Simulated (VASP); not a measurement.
# YAl2N3 (R-3m) in VASP: relaxation of cell and atoms with PBE

Aim: the relaxation of cell and atoms of YAl2N3 with PBE.

Program: VASP 6.6.1. These are calculated values, not measurements. Logs are shortened: lines on timing, memory, paths and dates and some standing lists are left out, and cuts for length are marked.

### Step 1. The cell of the first run

Symmetry: R-3m, No. 166, trigonal system. The conventional cell has a = 4.656 Å, b = 4.656 Å, c = 15.388 Å, α = 90.00°, β = 90.00°, γ = 120.00°. Y (site symmetry -3m) has 6 N at 2.90 Å and 8 Al at 3.19 to 3.41 Å within 3.8 Å. Within 2.1 Å of Al (site symmetry 3m) lie 3 N at 1.59 Å. N (site symmetry 2/m) has 2 Al at 1.59 Å within 2.1 Å.

The cell was generated, and may not be a known phase.

### Step 2. Relaxation of cell and atoms, PBE

INCAR

```
SYSTEM = YAl2N3
PREC = Accurate ; ENCUT = 600
EDIFF = 1E-7 ; ISMEAR = 0
SIGMA = 0.15 ; LREAL = .FALSE.
LASPH = .TRUE. ; NELM = 120
ALGO = Normal ; ISIF = 3
LWAVE = .FALSE. ; LCHARG = .FALSE.
GGA = PE ; IBRION = 2
NSW = 36 ; EDIFFG = -0.08
GGA_COMPAT = .FALSE. ; NELMIN = 4
```

KPOINTS

```
regular mesh
0
G
  3 3 3
  0 0 0
```

POSCAR

```
YAl2N3
1.0
    2.3282182800      1.3441974500      5.1293283900
   -2.3282182800      1.3441974500      5.1293283900
    0.0000000000     -2.6883949000      5.1293283900
Y Al N
1 2 3
Direct
    0.5000000000      0.5000000000      0.5000000000
    0.7217921700      0.7217921700      0.7217921700
    0.2782078300      0.2782078300      0.2782078300
    0.5000000000      0.5000000000      0.0000000000
    0.0000000000      0.5000000000      0.5000000000
    0.5000000000      0.0000000000      0.5000000000
```

Potentials or basis: VASP PAW PBE potentials, release 64 (Y_sv, Al, N).

Command:

```sh
> cat potpaw_PBE.64/Y_sv/POTCAR potpaw_PBE.64/Al/POTCAR potpaw_PBE.64/N/POTCAR > POTCAR
> mpirun -np 1 vasp_std > vasp.out
```

OUTCAR:

```text
SYSTEM = YAl2N3
   PREC = Accurate
   ENCUT = 600
   EDIFF = 1E-7
   ISMEAR = 0
   LREAL = .FALSE.
   LASPH = .TRUE.
   NELM = 120
   ISIF = 3
   GGA = PE
   IBRION = 2
   NSW = 36
   EDIFFG = -0.08
   NELMIN = 4

 ion  position               nearest neighbor table
   1  0.500  0.500  0.500-   4 2.90   4 2.90   6 2.90   5 2.90   6 2.90   5 2.90   2 3.19   3 3.19
                             2 3.19   3 3.19   2 3.19   3 3.19   3 3.41   2 3.41
   2  0.722  0.722  0.722-   4 1.59   5 1.59   6 1.59   3 3.18   3 3.18   3 3.18   1 3.19   1 3.19
                             1 3.19   1 3.41
   3  0.278  0.278  0.278-   4 1.59   5 1.59   6 1.59   2 3.18   2 3.18   2 3.18   1 3.19   1 3.19
                             1 3.19   1 3.41
   4  0.500  0.500  0.000-   2 1.59   3 1.59   1 2.90   1 2.90
   5  0.000  0.500  0.500-   2 1.59   3 1.59   1 2.90   1 2.90
   6  0.500  0.000  0.500-   2 1.59   3 1.59   1 2.90   1 2.90

  LATTYP: Found a trigonal (rhomboedric) cell.
 ALAT       =     5.7911550555
 COS(alpha) =     0.6767436993

  Lattice vectors:

 A1 = (   2.3282182800,   1.3441974500,   5.1293283900)
 A2 = (  -2.3282182800,   1.3441974500,   5.1293283900)
 A3 = (   0.0000000000,  -2.6883949000,   5.1293283900)

Analysis of symmetry for initial positions (statically):
=====================================================================
 Subroutine PRICEL returns:
 Original cell was already a primitive cell.

 Routine SETGRP: Setting up the symmetry group for a
 trigonal (rhombohedral) supercell.

 Subroutine GETGRP returns: Found 12 space group operations
 (whereof 12 operations were pure point group operations)
 out of a pool of 12 trial point group operations.

The static configuration has the point symmetry D_3d.

Analysis of symmetry for dynamics (positions and initial velocities):
=====================================================================
 Subroutine PRICEL returns:
 Original cell was already a primitive cell.

 Routine SETGRP: Setting up the symmetry group for a
 trigonal (rhombohedral) supercell.

 Subroutine GETGRP returns: Found 12 space group operations
 (whereof 12 operations were pure point group operations)
 out of a pool of 12 trial point group operations.

The dynamic configuration has the point symmetry D_3d.

 Subroutine INISYM returns: Found 12 space group operations
 (whereof 12 operations are pure point group operations),
 and found     1 'primitive' translations

----------------------------------------------------------------------------------------

                                     Primitive cell

  volume of cell :      96.3160

[... 73 lines left out ...]
   LSORBIT =      F    spin-orbit coupling
   LASPH  =      T    aspherical Exc in radial PAW
   ENCUT  =  600.0 eV  44.10 Ry    6.64 a.u.  11.57 11.57 11.57*2*pi/ulx,y,z
   NELM   =    120;   NELMIN=  4; NELMDL= -5     # of ELM steps
   EDIFF  = 0.1E-06   stopping-criterion for ELM
   LREAL  =      F    real-space projection
   EDIFFG = -.8E-01   stopping-criterion for IOM
   NSW    =     36    number of steps for IOM
   IBRION =      2    ionic relax: 0-MD 1-quasi-New 2-CG
   NFREE  =      1    steps in history (QN), initial steepest desc. (CG)
   ISIF   =      3    stress and relaxation
   ISYM   =      2    0-nonsym 1-usesym 2-fastsym
   POTIM  = 0.5000    time-step for ionic-motion
   TEBEG  =    0.0;   TEEND  =   0.0 temperature during run
   PSTRESS=    0.0 pullay stress
   NELECT =      32.0000    total number of electrons
   NUPDOWN=      -1.0000    fix difference up-down
   EMIN   =  10.00;   EMAX   =-10.00  energy-range for DOS
   EFERMI =   0.00;   METHOD = LEGACY
   ISMEAR =     0;   SIGMA  =   0.15  broadening in eV -4-tet -1-fermi 0-gaus
   EFERMI_NEDOS =   21; number of points for ismear=-14 and -15
   IALGO  =     38    algorithm
   IMIX   =      4    mixing-type and parameters
     AMIX     =   0.40;   BMIX     =  1.00
     AMIX_MAG =   1.60;   BMIX_MAG =  1.00
  volume/ion in A,a.u.               =      16.05       108.33
  Fermi-wavevector in a.u.,A,eV,Ry     =   1.133858  2.142681 17.492111  1.285634
  Thomas-Fermi vector in A             =   2.270561
   LORBIT       =      0    0 simple, 1 ext, 2 COOP (PROOUT), +10 PAW based schemes
   GGA     = PE    functional components
   LHFCALC =     F    Hartree Fock is set to
   AEXX    =    0.0000 exact exchange contribution
   IVDW    =     0    specifies the selected vdW correction
   LEPSILON=     F    determine dielectric tensor
   LRPA    =     F    only Hartree local field effects (RPA)
 conjugate gradient relaxation of ions
 non-spin polarized calculation
 Gauss-broadening in eV      SIGMA  =   0.15
  energy-cutoff  :      600.00
  volume of cell :       96.32
 maximum number of plane-waves:      3237
 NGX is ok and might be reduce to    48

--------------------------------------- Ionic step        1  -------------------------------------------

 number of electron      32.0000002 magnetization

 Free energy of the ion-electron system (eV)
  ---------------------------------------------------
  ext. energy  EPLUGINS =         0.00000000
  ---------------------------------------------------
  free energy    TOTEN  =       -31.24755369 eV

  energy without entropy =      -31.16043734  energy(sigma->0) =      -31.20399552

------------------------ aborting loop because EDIFF is reached ----------------------------------------

  FORCE on cell =-STRESS in cart. coord.  units (eV):
  Direction    XX          YY          ZZ          XY          YZ          ZX
  --------------------------------------------------------------------------------------
  -------------------------------------------------------------------------------------
  Total       33.8246222     33.8246222      6.7509633      0.0000000      0.0000000     -0.0000000
  in kB      562.6586766    562.6586760    112.2994974      0.0000000      0.0000000     -0.0000000
  external PRESSURE =     412.5389500 kB  Pullay stress =       0.0000000 kB
[... 394 lines left out ...]
     19       6.1829      0.00000
     20       7.4002      0.00000

[... ionic steps 4 to 13 ...]

--------------------------------------- Ionic step       14  -------------------------------------------

 number of electron      32.0000001 magnetization

------------------------ aborting loop because EDIFF is reached ----------------------------------------
[... 75 lines left out ...]
--------------------------------------- Ionic step       16  -------------------------------------------

 number of electron      32.0000001 magnetization

 Free energy of the ion-electron system (eV)
  ---------------------------------------------------
  ext. energy  EPLUGINS =         0.00000000
  ---------------------------------------------------
  free energy    TOTEN  =       -41.05998515 eV

  energy without entropy =      -41.02301214  energy(sigma->0) =      -41.04149864

 E-fermi :   3.1542     XC(G=0):  -9.0623

 val. band max:        3.1405292759   @ k =  -0.3333   0.3333   0.3333
 cond. band min:       3.4332459297   @ k =   0.3333   0.3333   0.0000
 fundamental gap:      0.2927166538
 Fermi energy:         3.1541773707
[... 169 lines left out ...]
  FREE ENERGIE OF THE ION-ELECTRON SYSTEM (eV)
  ---------------------------------------------------
  free  energy   TOTEN  =       -41.0599851456 eV

  energy  without entropy=      -41.0230121356  energy(sigma->0) =      -41.04149864

 reached required accuracy - stopping structural energy minimisation
```

OSZICAR:

```text
N       E                     dE             d eps       ncg     rms          rms(c)
DAV:   1     0.207636928488E+03    0.20764E+03   -0.16963E+04   240   0.163E+03
DAV:   2    -0.294533842171E+02   -0.23709E+03   -0.22246E+03   332   0.338E+02
DAV:   3    -0.520637214270E+02   -0.22610E+02   -0.21172E+02   388   0.101E+02
[... 220 lines left out ...]
DAV:   5    -0.410599901269E+02   -0.13468E-03   -0.40455E-04   280   0.145E-01    0.815E-02
DAV:   6    -0.410599807276E+02    0.93993E-05   -0.64321E-05   300   0.520E-02    0.232E-02
DAV:   7    -0.410599836830E+02   -0.29553E-05   -0.11398E-05   324   0.199E-02    0.895E-03
DAV:   8    -0.410599852082E+02   -0.15253E-05   -0.17221E-06   312   0.989E-03    0.144E-03
DAV:   9    -0.410599851456E+02    0.62640E-07   -0.12995E-07   232   0.208E-03
  16 F= -.41059985E+02 E0= -.41041499E+02  d E =-.267797E-01
```

Run time: 5.2 min. Hardware: 1 thread of Intel Xeon 8481C, shared host; peak memory 0.38 GiB.

Results:

- Free energy: -41.0600 eV
- Relaxed volume: 17.25 Å³/atom
- Relaxed cell: a = 4.915 Å, b = 4.915 Å, c = 4.915 Å, α = 71.44°, β = 71.44°, γ = 71.44°
- Space group after relaxing (to 0.1 Å): R-3m (No. 166)
- Pressure after relaxing: -0.2 GPa
- Largest force after relaxing: 0.018 eV/Å
- Band gap on the k mesh: zero (bands 16 and 17 overlap by 0.65 eV)

Forces on the atoms (eV/Å):
```
Y    0.000  0.000  0.000
Al   0.000  0.000 -0.018
Al   0.000  0.000  0.018
N    0.000  0.000  0.000
N    0.000  0.000  0.000
N    0.000  0.000  0.000
```

Final structure:
```yaml
crystal:
  lattice:
    - [2.86911, 1.65648, 3.63003]
    - [-2.86911, 1.65648, 3.63003]
    - [0.00000, -3.31296, 3.63003]
  atoms:
    - { symbol: Y, position: [0.50000, 0.50000, 0.50000] }
    - { symbol: Al, position: [0.73802, 0.73802, 0.73802] }
    - { symbol: Al, position: [0.26198, 0.26198, 0.26198] }
    - { symbol: N, position: [0.50000, 0.50000, 0.00000] }
    - { symbol: N, position: [0.00000, 0.50000, 0.50000] }
    - { symbol: N, position: [0.50000, 0.00000, 0.50000] }
```

Levels at points of the mesh, in eV from the Fermi level:
```tsv
k point	band 13	band 14	band 15	band 16	band 17	band 18	band 19	band 20
(0.00, 0.00, 0.00)	-2.18	-1.89	-0.49	-0.49	0.42	1.81	1.81	2.97
```

Caveat: the k points lie up to 0.46 Å⁻¹ apart in the final cell, too coarse for converged energies and pressures of a metal; a cell axis changed by over 15 % at a fixed basis, so the end point is rough.

The gap in the log of VASP goes by the Fermi energy; the results here count the filled bands.